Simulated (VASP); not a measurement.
Write the native input for VASP 6.6.1 that does the following.

```yaml
Task: relaxation of cell and atoms
Functional: PBE
Potentials_or_basis: VASP PAW PBE potentials, release 64 (Mg, Si, N)
Cutoff: 600 eV
k_mesh: 8 × 6 × 4
Occupations: gaussian, width 0.2 eV
Spin: no spin polarisation
Dipole_correction: no
Further_INCAR_settings: ALGO = Normal; EDIFF = 1e-06; IBRION = 2; EDIFFG = -0.025; NSW = 80; ISIF = 3
```

The structure of MgSiN lies in POSCAR:

```
MgSiN
1.0
   -0.0371300940      3.0986363390     -0.0014938697
   -0.0063719006     -0.0018629436      3.8981920368
    6.2349900925     -0.0742561723     -0.0102185327
Mg Si N
2 2 2
Direct
   -0.0385621852      0.0351925901      0.5026040784
   -0.0312266122      0.0228455271     -0.0163405430
    0.5271021057      0.4580979595      0.2492967820
    0.5065737360      0.5104324419      0.7632453780
    0.5112360065     -0.0346761761      0.2289176747
    0.5248769493      0.0081076574      0.7722766299
```

One way to write it, as run:

INCAR

```
ALGO     = Normal         # electronic algorithm
EDIFF    = 1E-6           # SCF threshold, eV
EDIFFG   = -0.025         # ionic threshold
ENCUT    = 600            # plane-wave cutoff, eV
GGA      = PE             # functional
IBRION   = 2              # ionic algorithm
ISIF     = 3              # what is computed and relaxed
ISMEAR   = 0              # smearing method
LASPH    = T              # aspherical terms in the spheres
LCHARG   = F              # write CHGCAR
LREAL    = F              # projectors in reciprocal space
LWAVE    = F              # write WAVECAR
NELM     = 100            # most SCF steps
NSW      = 80             # ionic steps
PREC     = Accurate       # precision mode
SIGMA    = 0.2            # smearing width, eV
```

KPOINTS

```
k-points
0
Gamma
  8 6 4
```

Potentials or basis: VASP PAW PBE potentials, release 64 (Mg, Si, N).

Launch:

```bash
$ cat potpaw_PBE.64/Mg/POTCAR potpaw_PBE.64/Si/POTCAR potpaw_PBE.64/N/POTCAR > POTCAR
$ mpirun -np 1 vasp_std > vasp.out
```

Results of the run:

- Relaxed volume: 11.95 Å³/atom
- Relaxed cell: a = 3.062 Å, b = 3.824 Å, c = 6.122 Å, α = 90.00°, β = 90.01°, γ = 89.99°
- Space group after relaxing (to 0.1 Å): P4/mmm (No. 123)
- Energy gained by relaxing: 133.3 meV/atom
- Ionic steps: 15
- Pressure after relaxing: 0.1 GPa
- Largest force after relaxing: 0.024 eV/Å
- Band gap on the k mesh: zero (bands 11 and 12 overlap by 3.40 eV)

It took 13 min on 1 thread of Intel(R) Xeon(R) Platinum 8375C CPU @ 2.90GHz (Ice Lake) (shared host), peak memory 0.31 GiB.
